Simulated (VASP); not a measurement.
## CdAg3: single point with LDA

Crystal: CdAg3.

```
Cd Ag
1.0
     5.10386    0.00000    0.00000
     1.72348    4.80406    0.00000
    -3.41367   -2.40203    2.93709
Cd Ag
1 3
Cartesian
  0.0000 0.0000 0.0000
  2.5519 0.0000 1.4685
  0.8617 2.4020 1.4685
  3.4137 2.4020 0.0000
```

```yaml
Program: VASP 6.6.1
Task: single point
Functional: LDA
Potentials_or_basis: VASP PAW LDA potentials, release 64 (Cd, Ag)
Cutoff: 500 eV
k_mesh: 8 × 8 × 8
Occupations: fermi-dirac, width 0.15 eV
Spin: no spin polarisation
Dipole_correction: no
Further_INCAR_settings: ALGO = Normal; EDIFF = 1e-06; NBANDS = 30
```

```yaml
Pressure: -7.5 GPa
Band_gap_on_the_k_mesh: zero (an odd number of electrons rules out a gap without spin polarisation)
```

Stress tensor (GPa, compression positive):
```
-7.69 -0.21  0.00
-0.21 -7.54  0.00
 0.00  0.00 -7.39
```

Levels at points of the mesh, in eV from the Fermi level:
```
           k point  band 21  band 22  band 23  band 24  band 25  band 26
(0.00, 0.00, 0.00)    -3.02     0.69     4.54     4.54     4.64     4.96
(0.50, 0.00, 0.00)    -3.43    -2.86     1.07     1.49     5.56     5.79
(0.50, 0.50, 0.00)    -1.91    -1.27    -1.16    -0.92     1.94     2.47
(0.50, 0.50, 0.50)    -3.35    -3.02     0.77     0.77     5.01     5.46
```

Run time: 120 s on 1 thread of Intel Xeon 8481C, on a shared host, peak memory 0.26 GiB.

Caveat: the cell stands under tension.
